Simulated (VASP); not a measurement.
# In5O8 (a cell with a defect) in VASP: single point with PBE

Aim: the single point of In5O8 (a cell with a defect) with PBE.

Everything below comes from runs of VASP 6.6.1. Logs are shortened: lines on timing, memory, paths and dates and some standing lists are left out, and cuts for length are marked.

## 1. The cell of the first run

The cell holds a defect, 39 atoms: a = 8.911 Å, b = 8.911 Å, c = 8.911 Å, α = 109.47°, β = 109.47°, γ = 109.47°.

## 2. Single point, PBE, collinear spin

File INCAR:

```
SYSTEM = In5O8
ALGO = Normal
EDIFF = 1E-6
ENCUT = 520
GGA = PE
GGA_COMPAT = .False.
ISIF = 2
ISMEAR = -1
ISPIN = 2
LASPH = .True.
LCHARG = .True.
LELF = .True.
LORBIT = 11
LREAL = Auto
LVHAR = .True.
LWAVE = .False.
MAGMOM = 0 0 0 0 0 0 0 0.01 0 0 0 0 0 0 0 0.01 -0.01 -0.01 0.02 0.18 0.04 0 0.1 0 0.02 0.1 0.03 -0.35 0.01 0.02 0 0 0.49 -0.35 0.18 0.02 0.03 0.49 0.04
NBANDS = 198
NELM = 200
NUPDOWN = 1.0
PREC = Accurate
SIGMA = 0.01
```

File KPOINTS:

```
k-points
0
Gamma
  1 1 1
  0 0 0
```

File POSCAR:

```
In5O8
1.0
   -5.1445951700      5.1445951700      5.1445951700
    5.1445951700     -5.1445951700      5.1445951700
    5.1445951700      5.1445951700     -5.1445951700
In O
15 24
Direct
    0.4984656913      0.5001616377      0.4989074828
    0.7154093085      0.4647724243      0.2496634703
   -0.0018071162      0.4967355506     -0.0016914555
   -0.0012648538     -0.0010268131      0.5010047520
    0.7496760472      0.2827406244      0.5335669299
    0.2506437927      0.7090683796      0.4609307784
    0.7838467005      0.0331484956      0.7496712197
    0.2170079057      0.9663224358      0.2496198296
    0.5335810903      0.7496872031      0.2820911593
    0.7484417400      0.7887768725      0.0384174933
    0.5015565114     -0.0014390333      0.0004190379
    0.2494877601      0.2151622455      0.9657321565
    0.4649100886      0.2520503603      0.7181698360
    0.9679216858      0.2505104102      0.2172569955
    0.0343254887      0.7457757002      0.7811617470
    0.5400736537      0.7727706002      0.5426288226
    0.7692766652      0.5424862934      0.5354254452
    0.5073369944      0.2329212688      0.9639789417
    0.7755461478      0.7286139505      0.2692168772
    0.2321368814      0.4564678049      0.4437065022
    0.2710020166      0.0035848171      0.0436244570
    0.4561549835      0.4630569015      0.2251107466
    0.9522203440      0.7266625834      0.9906534235
    0.7383424743      0.2302257403      0.2742925038
    0.9597332743      0.5054304063      0.2300941664
    0.2362669807      0.9605487120      0.5086295415
    0.0430645900      0.2698511174      0.0043462858
    0.0276725995      0.4915558971      0.7659910844
    0.7304886956      0.9965531108      0.9568016710
    0.2705537334      0.7360763716      0.2270245868
    0.9903456325      0.9519378274      0.7288885485
    0.7232389454      0.2603215631      0.7703369924
    0.2605457945      0.7951873561      0.7209233253
    0.2259344019      0.2607751654      0.7333091886
    0.5130718547      0.7874860658      0.0556212821
    0.0093735637      0.0425011616      0.2723005936
    0.7658169074      0.0377301842      0.4949008210
    0.5746292833      0.5386193130      0.7784521954
    0.4602631322      0.2263355342      0.4556096006
```

Potentials or basis: VASP PAW PBE potentials, release 64 (In_d, O).

On the command line:

```console
> cat potpaw_PBE.64/In_d/POTCAR potpaw_PBE.64/O/POTCAR > POTCAR
> mpirun -np 1 vasp_gam > vasp.out
```

OUTCAR:

```text
SYSTEM = In5O8
   EDIFF = 1E-6
   ENCUT = 520
   GGA = PE
   ISIF = 2
   ISMEAR = -1
   ISPIN = 2
   LASPH = .True.
   LORBIT = 11
   LREAL = Auto
   NELM = 200
   NUPDOWN = 1.0
   PREC = Accurate

 ion  position               nearest neighbor table
   1  0.498  0.500  0.499-  20 2.12  17 2.20  16 2.21  38 2.22  39 2.22  22 2.23   6 3.33   2 3.40
                             9 3.40  13 3.41   5 3.42  14 3.87   7 3.89  12 3.89   8 3.89  15 3.91
   2  0.715  0.465  0.250-  19 2.16  25 2.16  18 2.23  17 2.23  24 2.24  22 2.24   1 3.40  11 3.40
                            12 3.42   5 3.42   9 3.42  14 3.42  13 3.89  15 3.89   3 3.89   4 3.89
   3  0.998  0.497  0.998-  28 2.16  25 2.18  27 2.20  30 2.22  32 2.23  23 2.24   6 3.38   7 3.38
                             5 3.39  14 3.39  15 3.40   8 3.42  12 3.88  13 3.89   2 3.89   9 3.90
   4  0.999  0.999  0.501-  34 2.16  19 2.19  37 2.20  36 2.22  31 2.23  26 2.24  10 3.38   7 3.38
                            12 3.39   9 3.39  13 3.40   8 3.43   5 3.88  15 3.89   2 3.89  14 3.90
   5  0.750  0.283  0.534-  37 2.16  24 2.16  28 2.20  17 2.26  39 2.26  32 2.26   3 3.39  15 3.40
                             7 3.42   2 3.42   1 3.42  13 3.44   4 3.88  11 3.89   8 3.90   9 3.90
   6  0.251  0.709  0.461-  33 2.14  20 2.15  26 2.19  30 2.23  16 2.24  25 2.25   1 3.33  14 3.37
                             3 3.38   9 3.39   8 3.44   7 3.91   2 3.92  15 3.93  11 3.94   4 3.95
   7  0.784  0.033  0.750-  16 2.15  29 2.15  31 2.23  32 2.23  27 2.24  37 2.24   4 3.38   3 3.38
                            12 3.41   5 3.42   9 3.43  14 3.43   1 3.89  11 3.89  10 3.91   6 3.91
   8  0.217  0.966  0.250-  21 2.14  39 2.14  30 2.22  36 2.22  23 2.28  26 2.28   3 3.42   4 3.43
                            15 3.44  13 3.44   6 3.44  10 3.44  11 3.89   1 3.89   5 3.90  12 3.90
   9  0.534  0.750  0.282-  35 2.11  30 2.18  22 2.23  16 2.24  37 2.25  19 2.26  10 3.37   6 3.39
[... 23 lines left out ...]
  26  0.236  0.961  0.509-   6 2.19   4 2.24  13 2.26   8 2.28
  27  0.043  0.270  0.004-  12 2.16   3 2.20   7 2.24  14 2.25
  28  0.028  0.492  0.766-   3 2.16   5 2.20  15 2.20
  29  0.730  0.997  0.957-   7 2.15  11 2.20  10 2.24  14 2.24
  30  0.271  0.736  0.227-   9 2.18   8 2.22   3 2.22   6 2.23
  31  0.990  0.952  0.729-  15 2.16   4 2.23   7 2.23  12 2.26
  32  0.723  0.260  0.770-  13 2.16   3 2.23   7 2.23   5 2.26
  33  0.261  0.795  0.721-   6 2.14  15 2.20  11 2.22
  34  0.226  0.261  0.733-   4 2.16  12 2.20  13 2.20
  35  0.513  0.787  0.056-   9 2.11  11 2.12  10 2.15
  36  0.009  0.043  0.272-  14 2.18   8 2.22   4 2.22  10 2.23
  37  0.766  0.038  0.495-   5 2.16   4 2.20   7 2.24   9 2.25
  38  0.575  0.539  0.778-  10 2.14  13 2.20   1 2.22
  39  0.460  0.226  0.456-   8 2.14   1 2.22   5 2.26  13 2.26

  LATTYP: Found a body centered cubic cell.
 ALAT       =    10.2891903400

  Lattice vectors:

 A1 = (  -5.1445951700,   5.1445951700,   5.1445951700)
 A2 = (   5.1445951700,  -5.1445951700,   5.1445951700)
 A3 = (   5.1445951700,   5.1445951700,  -5.1445951700)

Analysis of symmetry for initial positions (statically):
=====================================================================
 Subroutine PRICEL returns:
 Original cell was already a primitive cell.

 Routine SETGRP: Setting up the symmetry group for a
 body centered cubic supercell.

 Subroutine GETGRP returns: Found  1 space group operations
 (whereof  1 operations were pure point group operations)
 out of a pool of 48 trial point group operations.

The static configuration has the point symmetry C_1 .

Analysis of symmetry for dynamics (positions and initial velocities):
=====================================================================
 Subroutine PRICEL returns:
 Original cell was already a primitive cell.

 Routine SETGRP: Setting up the symmetry group for a
 body centered cubic supercell.

 Subroutine GETGRP returns: Found  1 space group operations
 (whereof  1 operations were pure point group operations)
 out of a pool of 48 trial point group operations.

The dynamic configuration has the point symmetry C_1 .

Analysis of structural, dynamic, and magnetic symmetry:
=====================================================================
 Subroutine PRICEL returns:
 Original cell was already a primitive cell.

 Routine SETGRP: Setting up the symmetry group for a
 body centered cubic supercell.

 Subroutine GETGRP returns: Found  1 space group operations
 (whereof  1 operations were pure point group operations)
 out of a pool of 48 trial point group operations.

The overall configuration has the point symmetry C_1 .

 Subroutine INISYM returns: Found  1 space group operations
 (whereof  1 operations are pure point group operations),
 and found     1 'primitive' translations

----------------------------------------------------------------------------------------

                                     Primitive cell

  volume of cell :     544.6451

[... 131 lines left out ...]
   ICHARG =      2    charge: 1-file 2-atom 10-const
   ISPIN  =      2    spin polarized calculation?
   LNONCOLLINEAR =      F non collinear calculations
   LSORBIT =      F    spin-orbit coupling
   LASPH  =      T    aspherical Exc in radial PAW
   ENCUT  =  520.0 eV  38.22 Ry    6.18 a.u.  16.57 16.57 16.57*2*pi/ulx,y,z
   NELM   =    200;   NELMIN=  2; NELMDL= -5     # of ELM steps
   EDIFF  = 0.1E-05   stopping-criterion for ELM
   LREAL  =      T    real-space projection
   EDIFFG = 0.1E-04   stopping-criterion for IOM
   NSW    =      0    number of steps for IOM
   IBRION =     -1    ionic relax: 0-MD 1-quasi-New 2-CG
   NFREE  =      0    steps in history (QN), initial steepest desc. (CG)
   ISIF   =      2    stress and relaxation
   ISYM   =      2    0-nonsym 1-usesym 2-fastsym
   POTIM  = 0.5000    time-step for ionic-motion
   TEBEG  =    0.0;   TEEND  =   0.0 temperature during run
   PSTRESS=    0.0 pullay stress
   NELECT =     339.0000    total number of electrons
   NUPDOWN=       1.0000    fix difference up-down
   EMIN   =  10.00;   EMAX   =-10.00  energy-range for DOS
   EFERMI =   0.00;   METHOD = LEGACY
   ISMEAR =    -1;   SIGMA  =   0.01  broadening in eV -4-tet -1-fermi 0-gaus
   EFERMI_NEDOS =   21; number of points for ismear=-14 and -15
   IALGO  =     38    algorithm
   IMIX   =      4    mixing-type and parameters
     AMIX     =   0.40;   BMIX     =  1.00
     AMIX_MAG =   1.60;   BMIX_MAG =  1.00
  volume/ion in A,a.u.               =      13.97        94.24
  Fermi-wavevector in a.u.,A,eV,Ry     =   1.397774  2.641409 26.582672  1.953771
  Thomas-Fermi vector in A             =   2.520997
   LORBIT       =     11    0 simple, 1 ext, 2 COOP (PROOUT), +10 PAW based schemes
   GGA     = PE    functional components
   LHFCALC =     F    Hartree Fock is set to
   AEXX    =    0.0000 exact exchange contribution
   IVDW    =     0    specifies the selected vdW correction
   LEPSILON=     F    determine dielectric tensor
   LRPA    =     F    only Hartree local field effects (RPA)
 spin polarized calculation
  energy-cutoff  :      520.00
  volume of cell :      544.65
 maximum number of plane-waves:      7314
 NGX is ok and might be reduce to    70
   NGX = 33   NGY = 33   NGZ = 33

 number of electron     339.0000003 magnetization       0.9999990

 Free energy of the ion-electron system (eV)
  ---------------------------------------------------
  ext. energy  EPLUGINS =         0.00000000
  ---------------------------------------------------
  free energy    TOTEN  =      -211.25015291 eV

  energy without entropy =     -211.24955746  energy(sigma->0) =     -211.24985519

 E-fermi :   4.4383     XC(G=0): -10.4883

 val. band max:        4.3828565636   @ k =   0.0000   0.0000   0.0000
 cond. band min:       4.4937883653   @ k =   0.0000   0.0000   0.0000
 fundamental gap:      0.1109318017
 Fermi energy:         4.4437622963

 spin component 1

 k-point     1 :       0.0000    0.0000    0.0000
  band No.  band energies     occupation
      1     -13.2297      1.00000
      2     -12.8461      1.00000
      3     -12.7942      1.00000
      4     -12.6500      1.00000
      5     -12.6442      1.00000
      6     -12.5956      1.00000
[... 173 lines left out ...]
    180       9.8137      0.00000
    181       9.8737      0.00000
 Fermi energy:         4.4383234795

 spin component 2

 k-point     1 :       0.0000    0.0000    0.0000
  band No.  band energies     occupation
      1     -13.1609      1.00000
      2     -12.6466      1.00000
      3     -12.6298      1.00000
      4     -12.6055      1.00000
      5     -12.5718      1.00000
      6     -12.5319      1.00000
[... 173 lines left out ...]
    180       9.8365      0.00000
    181       9.8807      0.00000
 [bands above 181 left out]

------------------------ aborting loop because EDIFF is reached ----------------------------------------

  FORCE on cell =-STRESS in cart. coord.  units (eV):
  Direction    XX          YY          ZZ          XY          YZ          ZX
  --------------------------------------------------------------------------------------
  -------------------------------------------------------------------------------------
  Total        2.1508686      0.6726313      3.8917936      1.6930772      0.0047430     -0.0096027
  in kB        6.3271897      1.9786730     11.4484521      4.9805091      0.0139525     -0.0282481
  external PRESSURE =       6.5847716 kB  Pullay stress =       0.0000000 kB

 VOLUME and BASIS-vectors are now :
 -----------------------------------------------------------------------------
  energy-cutoff  :      520.00
  volume of cell :      544.65
      direct lattice vectors                 reciprocal lattice vectors
    -5.144595170  5.144595170  5.144595170     0.000000000  0.097189377  0.097189377
     5.144595170 -5.144595170  5.144595170     0.097189377  0.000000000  0.097189377
     5.144595170  5.144595170 -5.144595170     0.097189377  0.097189377  0.000000000

 POSITION                                       TOTAL-FORCE (eV/Angst)
 -----------------------------------------------------------------------------------
      2.57540      2.55795      2.57086        -0.011149      0.008793      0.001879
     -0.00501      2.57384      4.78714         0.005785     -0.001374      0.000140
      2.55610      7.71569      2.55491        -0.000967      0.003435     -0.004603
      2.57869      2.57624      7.69993        -0.008297      0.002018     -0.008231
      0.34279      5.14718      2.56638         0.007466     -0.005382     -0.014772
      4.72971      0.01289      2.56603        -0.003287      0.000286      0.003978
[... 31 lines left out ...]
      3.81956      4.19008      1.72239        -0.000848     -0.002933      0.002605
      1.14046      3.54739      1.18835         0.004051      0.008969      0.015795
 -----------------------------------------------------------------------------------
    total drift:                               -0.029107     -0.000936     -0.030037

  FREE ENERGIE OF THE ION-ELECTRON SYSTEM (eV)
  ---------------------------------------------------
  free  energy   TOTEN  =      -211.2501529110 eV

  energy  without entropy=     -211.2495574645  energy(sigma->0) =     -211.24985519

 total charge

# of ion       s       p       d       tot
------------------------------------------
    1        0.624   0.620  10.050  11.294
    2        0.630   0.620  10.040  11.290
    3        0.631   0.620  10.045  11.296
    4        0.631   0.620  10.045  11.296
    5        0.631   0.618  10.039  11.288
    6        0.629   0.627  10.047  11.303
[... 31 lines left out ...]
   38        1.575   3.328   0.000   4.902
   39        1.563   3.422   0.000   4.985
--------------------------------------------------
tot         47.037  91.023 150.639 288.698

 magnetization (x)

# of ion       s       p       d       tot
------------------------------------------
    1       -0.003  -0.004   0.001  -0.006
    2       -0.000  -0.001   0.001   0.000
    3        0.004   0.001  -0.001   0.004
    4        0.004   0.001  -0.001   0.004
    5        0.004   0.002  -0.001   0.005
    6       -0.004  -0.006   0.002  -0.008
[... 31 lines left out ...]
   38        0.006   0.395   0.000   0.401
   39        0.000   0.032   0.000   0.033
--------------------------------------------------
tot          0.013   0.802   0.018   0.833
```

Wall time 8.6 min (1 thread of AMD EPYC 9755, shared host); peak memory 0.93 GiB.

Results:

| Quantity | Value |
| --- | --- |
| Free energy | -211.2502 eV |
| Pressure | 0.7 GPa |
| Largest force | 0.040 eV/Å |
| Net moment | 1.00 μB per cell |
| Site moments | In -0.01, +0.00, +0.01, -0.00 (each value once); O +0.01, -0.01, +0.15, +0.03, -0.00, +0.08, +0.02, -0.29, +0.00, +0.40 (each value once) μB |
| Valence electrons inside the program's atomic spheres | In 11.29, 11.30, 11.28 (each value once); O 5.00, 4.99, 4.96, 4.91, 4.90 (each value once) |

Forces in eV/Å, atoms in the order of the input:
```
In  -0.011  0.009  0.002
In   0.006 -0.001  0.000
In  -0.001  0.003 -0.005
In  -0.008  0.002 -0.008
In   0.007 -0.005 -0.015
In  -0.003  0.000  0.004
In  -0.003  0.000  0.013
In  -0.001 -0.001 -0.015
In  -0.005  0.018 -0.006
In   0.001 -0.002  0.000
In   0.005 -0.005  0.011
In  -0.006  0.012 -0.020
In  -0.004 -0.006 -0.007
In  -0.005 -0.023  0.002
In   0.013 -0.012 -0.015
O    0.005 -0.003 -0.001
O    0.001 -0.001  0.005
O   -0.002  0.002  0.004
O   -0.011 -0.002  0.002
O    0.015  0.022 -0.017
O    0.001 -0.007  0.015
O    0.009 -0.006 -0.004
O   -0.006 -0.009 -0.007
O   -0.014  0.004 -0.008
O    0.013  0.003 -0.004
O    0.009  0.008 -0.005
O    0.011  0.009  0.002
O   -0.024  0.018  0.027
O   -0.008  0.003  0.000
O    0.004 -0.008  0.007
O   -0.003 -0.004  0.001
O    0.007  0.010  0.005
O    0.000  0.003  0.006
O    0.024 -0.017  0.026
O   -0.013 -0.017 -0.021
O    0.001  0.006  0.010
O   -0.005 -0.009 -0.003
O   -0.001 -0.003  0.003
O    0.004  0.009  0.016
```

Stress tensor (GPa, compression positive):
```
0.63 0.50 0.00
0.50 0.20 0.00
0.00 0.00 1.14
```

Caveat: the k points lie up to 0.86 Å⁻¹ apart, too coarse for converged energies, forces and pressures; spin-orbit coupling is left out, which moves the levels of the heavy elements; the total moment is fixed, so each spin has its own Fermi level and the state may be an excited one.
